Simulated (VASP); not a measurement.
# P (Cmce) in VASP: a series of runs, part 2 of 2

VASP 6.6.1.

## 3. Single point, PBE+D3(BJ) (strain +0.0050 x Voigt [1, 1, 0, 0, 0, 0])

INCAR

```
SYSTEM = P
PREC = Accurate
ENCUT = 520
EDIFF = 1E-6
ISMEAR = 0
SIGMA = 0.15
LREAL = .False.
LASPH = .True.
NELM = 100
ALGO = Normal
ISIF = 2
LWAVE = .False.
LCHARG = .True.
GGA = PE
IVDW = 12
LELF = .True.
LVHAR = .True.
NBANDS = 18
```

KPOINTS

```
Automatic mesh
0
Gamma
  16 16 12
  0 0 0
```

POSCAR

```
P
1.0
    1.6695684545     -5.1212392189      0.0000000000
    1.6695684545      5.1212392189      0.0000000000
    0.0000000000      0.0000000000      4.1668618235
P
4
Direct
    0.1063803446      0.8936196554      0.9280972034
    0.6063803446      0.3936196554      0.5719027966
    0.8936196554      0.1063803446      0.0719027966
    0.3936196554      0.6063803446      0.4280972034
```

Potentials or basis: VASP PAW PBE potentials, release 64 (P).

Launch:

```sh
cat potpaw_PBE.64/P/POTCAR > POTCAR
mpirun -np 1 vasp_std > vasp.out
```

OUTCAR:

```text
SYSTEM = P
   PREC = Accurate
   ENCUT = 520
   EDIFF = 1E-6
   ISMEAR = 0
   LREAL = .False.
   LASPH = .True.
   NELM = 100
   ISIF = 2
   GGA = PE
   IVDW = 12
 IVDW          = 12

 ion  position               nearest neighbor table
   1  0.106  0.894  0.928-   2 2.23   2 2.23   3 2.26
   2  0.606  0.394  0.572-   1 2.23   1 2.23   4 2.26
   3  0.894  0.106  0.072-   4 2.23   4 2.23   1 2.26
   4  0.394  0.606  0.428-   3 2.23   3 2.23   2 2.26

  LATTYP: Found a base centered orthorhombic cell.
 ALAT       =     3.3391369090
 B/A-ratio  =     3.0674029598
 C/A-ratio  =     1.2478858870

  Lattice vectors:

 A1 = (   1.6695684545,  -5.1212392189,   0.0000000000)
 A2 = (   1.6695684545,   5.1212392189,   0.0000000000)
 A3 = (   0.0000000000,   0.0000000000,   4.1668618235)

Analysis of symmetry for initial positions (statically):
=====================================================================
 Subroutine PRICEL returns:
 Original cell was already a primitive cell.

 Routine SETGRP: Setting up the symmetry group for a
 base centered orthorhombic supercell.

 Subroutine GETGRP returns: Found  8 space group operations
 (whereof  4 operations were pure point group operations)
 out of a pool of  8 trial point group operations.

The static configuration has the point symmetry C_2h.
 The point group associated with its full space group is D_2h.

Analysis of symmetry for dynamics (positions and initial velocities):
=====================================================================
 Subroutine PRICEL returns:
 Original cell was already a primitive cell.

 Routine SETGRP: Setting up the symmetry group for a
 base centered orthorhombic supercell.

 Subroutine GETGRP returns: Found  8 space group operations
 (whereof  4 operations were pure point group operations)
 out of a pool of  8 trial point group operations.

[... 122 lines left out ...]
   IALGO  =     38    algorithm
   IMIX   =      4    mixing-type and parameters
     AMIX     =   0.40;   BMIX     =  1.00
     AMIX_MAG =   1.60;   BMIX_MAG =  1.00
  volume/ion in A,a.u.               =      17.81       120.21
  Fermi-wavevector in a.u.,A,eV,Ry     =   1.071878  2.025556 15.632040  1.148922
  Thomas-Fermi vector in A             =   2.207631
   LORBIT       =      0    0 simple, 1 ext, 2 COOP (PROOUT), +10 PAW based schemes
   GGA     = PE    functional components
   LHFCALC =     F    Hartree Fock is set to
   AEXX    =    0.0000 exact exchange contribution
   IVDW    =    12    specifies the selected vdW correction
   LEPSILON=     F    determine dielectric tensor
   LRPA    =     F    only Hartree local field effects (RPA)
 non-spin polarized calculation
 Gauss-broadening in eV      SIGMA  =   0.15
  energy-cutoff  :      520.00
  volume of cell :       71.26
 maximum number of plane-waves:      1938
   NGX = 21   NGY = 21   NGZ = 15

 number of electron      19.9999998 magnetization

 Free energy of the ion-electron system (eV)
  ---------------------------------------------------
  ext. energy  EPLUGINS =         0.00000000
  ---------------------------------------------------
  free energy    TOTEN  =       -21.38880500 eV

  energy without entropy =      -21.38720089  energy(sigma->0) =      -21.38800295

 E-fermi :   7.3047     XC(G=0): -10.2202

 val. band max:        7.3033294357   @ k =   0.5000   0.3750   0.0000
 cond. band min:       7.3120769835   @ k =   0.5000   0.1250   0.0000
 fundamental gap:      0.0087475478
 Fermi energy:         7.3047157073

 k-point     1 :       0.0000    0.0000    0.0000
  band No.  band energies     occupation
      1      -8.6257      2.00000
      2      -5.3255      2.00000
      3      -1.8012      2.00000
      4       0.0566      2.00000
      5       2.2470      2.00000
      6       2.9864      2.00000
[... 481 lines left out ...]
      5       2.2672      2.00000
      6       2.9376      2.00000
[... 10 lines left out ...]
     17      13.8978      0.00000
     18      14.6994      0.00000

 [... further k-points ...]

------------------------ aborting loop because EDIFF is reached ----------------------------------------

 Edisp (eV)   -1.57601

 E8    (eV) :    -0.5969

  FORCE on cell =-STRESS in cart. coord.  units (eV):
  Direction    XX          YY          ZZ          XY          YZ          ZX
  --------------------------------------------------------------------------------------
  -------------------------------------------------------------------------------------
  Total      -0.66471    -0.63637    -0.37397     0.00000    -0.00000     0.00000
  in kB     -14.94609   -14.30865    -8.40876     0.00000    -0.00000     0.00000
  external pressure =      -12.55 kB  Pullay stress =        0.00 kB

 VOLUME and BASIS-vectors are now :
 -----------------------------------------------------------------------------
  energy-cutoff  :      520.00
  volume of cell :       71.26
      direct lattice vectors                 reciprocal lattice vectors
     1.669568455 -5.121239219  0.000000000     0.299478586 -0.097632619  0.000000000
     1.669568455  5.121239219  0.000000000     0.299478586  0.097632619  0.000000000
     0.000000000  0.000000000  4.166861823     0.000000000  0.000000000  0.239988759

 POSITION                                       TOTAL-FORCE (eV/Angst)
 -----------------------------------------------------------------------------------
      1.66957      4.03164      3.86725         0.000000      0.121464     -0.058951
      1.66957     -1.08960      2.38304         0.000000      0.121464      0.058951
      1.66957     -4.03164      0.29961         0.000000     -0.121464      0.058951
      1.66957      1.08960      1.78382         0.000000     -0.121464     -0.058951
 -----------------------------------------------------------------------------------
    total drift:                               -0.000000     -0.000000      0.000000

  FREE ENERGIE OF THE ION-ELECTRON SYSTEM (eV)
  ---------------------------------------------------
  free  energy   TOTEN  =       -22.9648189724 eV

  energy  without entropy=      -22.9632148679  energy(sigma->0) =      -22.96401692
```

OSZICAR:

```text
N       E                     dE             d eps       ncg     rms          rms(c)
DAV:   1     0.542969841744E+02    0.54297E+02   -0.83653E+03 18396   0.950E+02
DAV:   2    -0.181467986787E+02   -0.72444E+02   -0.69532E+02 24574   0.150E+02
DAV:   3    -0.214847388670E+02   -0.33379E+01   -0.33084E+01 23996   0.319E+01
DAV:   4    -0.215177733720E+02   -0.33035E-01   -0.33006E-01 23978   0.383E+00
DAV:   5    -0.215182380013E+02   -0.46463E-03   -0.46456E-03 23548   0.435E-01    0.102E+01
DAV:   6    -0.214272856370E+02    0.90952E-01   -0.45756E-02 22010   0.117E+00    0.601E+00
DAV:   7    -0.213888046725E+02    0.38481E-01   -0.83101E-02 22476   0.159E+00    0.269E-01
DAV:   8    -0.213887223131E+02    0.82359E-04   -0.90671E-03 20794   0.559E-01    0.138E-01
DAV:   9    -0.213887809998E+02   -0.58687E-04   -0.47454E-04 23870   0.127E-01    0.707E-02
DAV:  10    -0.213887965401E+02   -0.15540E-04   -0.55965E-05 22518   0.403E-02    0.290E-02
DAV:  11    -0.213888045217E+02   -0.79816E-05   -0.11189E-05 21398   0.228E-02    0.814E-03
DAV:  12    -0.213888049981E+02   -0.47643E-06   -0.55041E-07 11810   0.483E-03
   1 F= -.22964819E+02 E0= -.22964017E+02  d E =-.160410E-02
```

stdout:

```text
POSCAR found type information on POSCAR P
 POSCAR found :  1 types and       4 ions
 scaLAPACK will be used
 LDA part: xc-table for (Slater+PW92), standard interpolation
 POSCAR, INCAR and KPOINTS ok, starting setup
 FFT: planning ... GRIDC
 FFT: planning ... GRID_SOFT
 FFT: planning ... GRID
 WAVECAR not read
 entering main loop
```

Run time: 4.1 min. Hardware: 1 thread of AMD EPYC 9R45 (Zen 5), shared host; peak memory 0.53 GiB.

What came out:

- Free energy: -22.9648 eV
- Pressure: -1.3 GPa
- Largest force: 0.135 eV/Å
- Band gap on the k mesh: zero (bands 10 and 11 overlap by 0.19 eV)
- Dispersion energy per atom: -0.394 eV

Forces in eV/Å, atoms in the order of the input:
```
P    0.000  0.121 -0.059
P    0.000  0.121  0.059
P    0.000 -0.121  0.059
P    0.000 -0.121 -0.059
```

Stress tensor (GPa, compression positive):
```
-1.49  0.00  0.00
 0.00 -1.43  0.00
 0.00  0.00 -0.84
```

Caveat: the cell differs from its parent crystal (strain +0.0050 x Voigt [1, 1, 0, 0, 0, 0]).
